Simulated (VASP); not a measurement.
# SrBi2O6 (P1) in VASP: single point with BLYP

Aim: the single point of SrBi2O6 with BLYP.

Program: VASP 6.6.1. These are calculated values, not measurements. Logs are shortened: lines on timing, memory, paths and dates and some standing lists are left out, and cuts for length are marked.

### 1 The cell of the first run

The typed cell holds 9 atoms: a = 5.968 Å, b = 5.645 Å, c = 5.423 Å, α = 87.61°, β = 89.33°, γ = 56.86°.

### 2 Single point, BLYP

Contents of INCAR:

```
PREC = Accurate
ENCUT = 600
EDIFF = 1E-6
ISMEAR = -1
SIGMA = 0.1
LREAL = F
LASPH = T
NELM = 120
ALGO = Normal
ISIF = 2
LWAVE = F
LCHARG = F
GGA = B5
ALDAX = 1.0
AGGAX = 1.0
AGGAC = 1.0
ALDAC = 0.0
NBANDS = 48
GGA_COMPAT = F
```

Contents of KPOINTS:

```
Automatic mesh
0
Gamma
  4 4 4
  0.5 0.5 0
```

Contents of POSCAR:

```
SrBi2O6
1.0
    2.9310370000      5.1989550000      0.0330990000
   -2.6015520000      5.0087270000      0.1183320000
   -0.0821470000      0.0842630000      5.4221020000
Sr Bi O
1 2 6
Direct
    0.0543670000      0.9653710000      0.0185810000
    0.3497680000      0.2949650000      0.4881000000
    0.6551550000      0.6980300000      0.5230610000
    0.5855400000      0.4354580000      0.2946370000
    0.9319640000      0.6185600000      0.2399940000
    0.3818630000      0.9926900000      0.2815550000
    0.0075440000      0.3751580000      0.7237740000
    0.3586990000      0.6507240000      0.7601730000
    0.6557380000      0.9819230000      0.6961230000
```

Potentials or basis: VASP PAW PBE potentials, release 64 (Sr_sv, Bi_d, O).

Started as:

```bash
$ cat potpaw_PBE.64/Sr_sv/POTCAR potpaw_PBE.64/Bi_d/POTCAR potpaw_PBE.64/O/POTCAR > POTCAR
$ mpirun -np 1 vasp_std > vasp.out
```

OUTCAR:

```text
PREC = Accurate
   ENCUT = 600
   EDIFF = 1E-6
   ISMEAR = -1
   LREAL = F
   LASPH = T
   NELM = 120
   ISIF = 2
   GGA = B5

 ion  position               nearest neighbor table
   1  0.054  0.965  0.019-   8 2.24   6 2.51   7 2.64   5 2.68   9 2.93   4 3.04   4 3.26   2 3.99
                             3 4.07   3 4.07   2 4.14   2 4.23   3 4.30   3 4.34   2 4.38   2 4.38
   2  0.350  0.295  0.488-   6 2.00   9 2.02   4 2.20   7 2.23   5 2.50   8 2.57   3 2.82   3 3.48
                             3 3.62   1 3.99   1 4.14   1 4.23   1 4.38   1 4.38
   3  0.655  0.698  0.523-   9 1.89   6 2.01   5 2.12   7 2.15   4 2.18   8 2.30   2 2.82   2 3.48
                             2 3.62   1 4.07   1 4.07   1 4.30   1 4.34   1 4.43   1 4.50
   4  0.586  0.435  0.295-   3 2.18   2 2.20   1 3.04   1 3.26
   5  0.932  0.619  0.240-   3 2.12   2 2.50   1 2.68
   6  0.382  0.993  0.282-   2 2.00   3 2.01   1 2.51
   7  0.008  0.375  0.724-   3 2.15   2 2.23   1 2.64
   8  0.359  0.651  0.760-   1 2.24   3 2.30   2 2.57
   9  0.656  0.982  0.696-   3 1.89   2 2.02   1 2.93

  LATTYP: Found a triclinic cell.
 ALAT       =     5.6453008274
 B/A-ratio  =     1.0572245103
 C/A-ratio  =     0.9606890840
 COS(alpha) =     0.0116399692
 COS(beta)  =     0.0417214194
 COS(gamma) =     0.5466638417

  Lattice vectors:

 A1 = (   2.6015520000,  -5.0087270000,  -0.1183320000)
 A2 = (  -2.9310370000,  -5.1989550000,  -0.0330990000)
 A3 = (   0.0821470000,  -0.0842630000,  -5.4221020000)

Analysis of symmetry for initial positions (statically):
=====================================================================
 Subroutine PRICEL returns:
 Original cell was already a primitive cell.

 Routine SETGRP: Setting up the symmetry group for a
 triclinic supercell.

 Subroutine GETGRP returns: Found  1 space group operations
 (whereof  1 operations were pure point group operations)
 out of a pool of  2 trial point group operations.

The static configuration has the point symmetry C_1 .

Analysis of symmetry for dynamics (positions and initial velocities):
=====================================================================
 Subroutine PRICEL returns:
 Original cell was already a primitive cell.

 Routine SETGRP: Setting up the symmetry group for a
 triclinic supercell.

 Subroutine GETGRP returns: Found  1 space group operations
 (whereof  1 operations were pure point group operations)
 out of a pool of  2 trial point group operations.

The dynamic configuration has the point symmetry C_1 .

 Subroutine INISYM returns: Found  1 space group operations
 (whereof  1 operations are pure point group operations),
 and found     1 'primitive' translations

----------------------------------------------------------------------------------------

                                     Primitive cell

  volume of cell :     152.8630

  direct lattice vectors                    reciprocal lattice vectors
     2.931037000  5.198955000  0.033099000     0.177595958  0.092214311  0.001257579
    -2.601552000  5.008727000  0.118332000    -0.184390391  0.103982629 -0.004409546
    -0.082147000  0.084263000  5.422102000     0.002940010 -0.002832236  0.184518876

  length of vectors
     5.968350403  5.645300827  5.423378880     0.200113430  0.211734851  0.184564029

  position of ions in fractional coordinates (direct lattice)
     0.054367000  0.965371000  0.018581000
     0.349768000  0.294965000  0.488100000
     0.655155000  0.698030000  0.523061000
     0.585540000  0.435458000  0.294637000
     0.931964000  0.618560000  0.239994000
     0.381863000  0.992690000  0.281555000
     0.007544000  0.375158000  0.723774000
     0.358699000  0.650724000  0.760173000
     0.655738000  0.981923000  0.696123000

  ion indices of the primitive-cell ions
   primitive index   ion index
                 1           1
                 2           2
                 3           3
                 4           4
                 5           5
                 6           6
                 7           7
                 8           8
                 9           9

----------------------------------------------------------------------------------------

 KPOINTS: Automatic mesh

Automatic generation of k-mesh.
 Grid dimensions read from file:
 generate k-points for:    4    4    4

 Generating k-lattice:

  Cartesian coordinates                     Fractional coordinates (reciprocal lattice)
     0.044398989  0.023053578  0.000314395     0.250000000 -0.000000000  0.000000000
    -0.046097598  0.025995657 -0.001102386    -0.000000000  0.250000000  0.000000000
     0.000735003 -0.000708059  0.046129719     0.000000000  0.000000000  0.250000000

  Length of vectors
     0.050028358  0.052933713  0.046141007

  Shift w.r.t. Gamma in fractional coordinates (k-lattice)
     0.500000000  0.500000000  0.000000000

 Subroutine IBZKPT returns following result:
 ===========================================

 Found     32 irreducible k-points:

 Following reciprocal coordinates:
            Coordinates               Weight
  0.125000  0.125000  0.000000      2.000000
  0.375000  0.125000 -0.000000      2.000000
 -0.375000  0.125000  0.000000      2.000000
 -0.125000  0.125000  0.000000      2.000000
  0.125000  0.375000  0.000000      2.000000
  0.375000  0.375000  0.000000      2.000000
[... 16 lines left out ...]
 -0.375000 -0.125000  0.250000      2.000000
 -0.125000 -0.125000  0.250000      2.000000
 [... further k-points ...]
   k-points           NKPTS =     32   k-points in BZ     NKDIM =     32   number of bands    NBANDS=     48
   number of dos      NEDOS =    301   number of ions     NIONS =      9
   total plane-waves  NPLWV = 110592
   dimension x,y,z NGX =    48 NGY =   48 NGZ =   48
   dimension x,y,z NGXF=    96 NGYF=   96 NGZF=   96
   ions per type =               1   2   6
   NGX,Y,Z   is equivalent  to a cutoff of  13.37, 14.14, 14.71 a.u.
   NGXF,Y,Z  is equivalent  to a cutoff of  26.74, 28.27, 29.43 a.u.
 SYSTEM =  unknown system
   PREC   = accura    normal or accurate (medium, high low for compatibility)
   ISTART =      0    job   : 0-new  1-cont  2-samecut
   ICHARG =      2    charge: 1-file 2-atom 10-const
   ISPIN  =      1    spin polarized calculation?
   LNONCOLLINEAR =      F non collinear calculations
   LSORBIT =      F    spin-orbit coupling
   LASPH  =      T    aspherical Exc in radial PAW
   ENCUT  =  600.0 eV  44.10 Ry    6.64 a.u.  11.92 11.28 10.83*2*pi/ulx,y,z
   NELM   =    120;   NELMIN=  2; NELMDL= -5     # of ELM steps
   EDIFF  = 0.1E-05   stopping-criterion for ELM
   LREAL  =      F    real-space projection
   EDIFFG = 0.1E-04   stopping-criterion for IOM
   NSW    =      0    number of steps for IOM
   IBRION =     -1    ionic relax: 0-MD 1-quasi-New 2-CG
   NFREE  =      0    steps in history (QN), initial steepest desc. (CG)
   ISIF   =      2    stress and relaxation
   ISYM   =      2    0-nonsym 1-usesym 2-fastsym
   POTIM  = 0.5000    time-step for ionic-motion
   TEBEG  =    0.0;   TEEND  =   0.0 temperature during run
   PSTRESS=    0.0 pullay stress
   NELECT =      76.0000    total number of electrons
   NUPDOWN=      -1.0000    fix difference up-down
   EMIN   =  10.00;   EMAX   =-10.00  energy-range for DOS
   EFERMI =   0.00;   METHOD = LEGACY
   ISMEAR =    -1;   SIGMA  =   0.10  broadening in eV -4-tet -1-fermi 0-gaus
   EFERMI_NEDOS =   21; number of points for ismear=-14 and -15
   IALGO  =     38    algorithm
   IMIX   =      4    mixing-type and parameters
     AMIX     =   0.40;   BMIX     =  1.00
     AMIX_MAG =   1.60;   BMIX_MAG =  1.00
  volume/ion in A,a.u.               =      16.98       114.62
  Fermi-wavevector in a.u.,A,eV,Ry     =   1.296916  2.450816 22.884880  1.681991
  Thomas-Fermi vector in A             =   2.428342
   LORBIT       =      0    0 simple, 1 ext, 2 COOP (PROOUT), +10 PAW based schemes
   GGA     = B5    functional components
   LHFCALC =     F    Hartree Fock is set to
   AEXX    =    0.0000 exact exchange contribution
   IVDW    =     0    specifies the selected vdW correction
   LEPSILON=     F    determine dielectric tensor
   LRPA    =     F    only Hartree local field effects (RPA)
 non-spin polarized calculation
  energy-cutoff  :      600.00
  volume of cell :      152.86
 maximum number of plane-waves:      5120
   NGX = 23   NGY = 23   NGZ = 21

 number of electron      76.0000000 magnetization

 Free energy of the ion-electron system (eV)
  ---------------------------------------------------
  ext. energy  EPLUGINS =         0.00000000
  ---------------------------------------------------
  free energy    TOTEN  =       -45.16735125 eV

  energy without entropy =      -45.15218944  energy(sigma->0) =      -45.15977034

 E-fermi :   2.9576     XC(G=0):  -9.0688

 val. band max:        2.5143757057   @ k =   0.1250   0.1250   0.0000
 cond. band min:       3.0963398709   @ k =   0.1250   0.1250   0.0000
 fundamental gap:      0.5819641651
 Fermi energy:         2.9576040531

 k-point     1 :       0.1250    0.1250    0.0000
  band No.  band energies     occupation
      1     -29.7760      2.00000
      2     -20.6147      2.00000
      3     -20.2184      2.00000
      4     -19.6893      2.00000
      5     -19.6322      2.00000
      6     -19.5976      2.00000
[... 40 lines left out ...]
     47      10.7829      0.00000
     48      11.2608      0.00000

 k-point     2 :       0.3750    0.1250   -0.0000
  band No.  band energies     occupation
      1     -29.7758      2.00000
      2     -20.6190      2.00000
      3     -20.2386      2.00000
      4     -19.6867      2.00000
      5     -19.6449      2.00000
      6     -19.5891      2.00000
[... 1114 lines left out ...]
 k-point    24 :      -0.1250   -0.1250    0.2500
  band No.  band energies     occupation
      1     -29.7759      2.00000
      2     -20.6155      2.00000
      3     -20.2183      2.00000
      4     -19.6895      2.00000
      5     -19.6322      2.00000
      6     -19.5977      2.00000
[... 40 lines left out ...]
     47      10.7795      0.00000
     48      11.1354      0.00000

 [... further k-points ...]

------------------------ aborting loop because EDIFF is reached ----------------------------------------

  FORCE on cell =-STRESS in cart. coord.  units (eV):
  Direction    XX          YY          ZZ          XY          YZ          ZX
  --------------------------------------------------------------------------------------
  -------------------------------------------------------------------------------------
  Total       16.7007317      4.7355397      7.0626734    -11.3353178      5.1166725      0.5989440
  in kB      175.0425357     49.6338058     74.0247963   -118.8069357     53.6285085      6.2776097
  external PRESSURE =      99.5670460 kB  Pullay stress =       0.0000000 kB

 VOLUME and BASIS-vectors are now :
 -----------------------------------------------------------------------------
  energy-cutoff  :      600.00
  volume of cell :      152.86
      direct lattice vectors                 reciprocal lattice vectors
     2.931037000  5.198955000  0.033099000     0.177595958  0.092214311  0.001257579
    -2.601552000  5.008727000  0.118332000    -0.184390391  0.103982629 -0.004409546
    -0.082147000  0.084263000  5.422102000     0.002940010 -0.002832236  0.184518876

 POSITION                                       TOTAL-FORCE (eV/Angst)
 -----------------------------------------------------------------------------------
     -2.35364      5.11950      0.21678        -1.281347     -0.412401      0.582682
      0.21772      3.33696      2.69301        -7.721552      4.215781      0.058613
      0.06135      6.94644      2.94037         7.272934     -7.151445     -0.755300
      0.55917      5.25011      1.66846         0.558052     -1.587459     -0.214904
      1.10269      7.96366      1.40531         1.098850      1.330527      0.586379
     -1.48641      6.98113      1.65673        -1.449146     -0.693234     -1.947791
     -1.01334      1.97927      3.96902         1.100895      0.077674      0.053561
     -0.70398      5.18821      4.21061         1.439599      0.357947     -1.903771
     -0.68972      8.38599      3.91235        -1.018285      3.862610      3.540530
 -----------------------------------------------------------------------------------
    total drift:                               -0.000825     -0.000031     -0.000365

  FREE ENERGIE OF THE ION-ELECTRON SYSTEM (eV)
  ---------------------------------------------------
  free  energy   TOTEN  =       -45.1673512457 eV

  energy  without entropy=      -45.1521894412  energy(sigma->0) =      -45.15977034
```

Wall time 8.6 min (1 thread of Oxide Virtual Turin-like, shared host); peak memory 0.44 GiB.

What came out:

* Free energy: -45.1674 eV
* Pressure: 10.0 GPa
* Largest force: 10.228 eV/Å
* Band gap on the k mesh: 0.58 eV

Forces in eV/Å, atoms in the order of the input:
```
Sr  -1.281 -0.412  0.583
Bi  -7.722  4.216  0.059
Bi   7.273 -7.151 -0.755
O    0.558 -1.587 -0.215
O    1.099  1.331  0.586
O   -1.449 -0.693 -1.948
O    1.101  0.078  0.054
O    1.440  0.358 -1.904
O   -1.018  3.863  3.541
```

Caveat: the stress differs along the axes, from 5 to 18 GPa; the PAW data sets were made with another functional, which shifts forces and pressure a little; spin-orbit coupling is left out, which moves the levels of the heavy elements; a shifted mesh leaves out Γ, where band edges can lie.
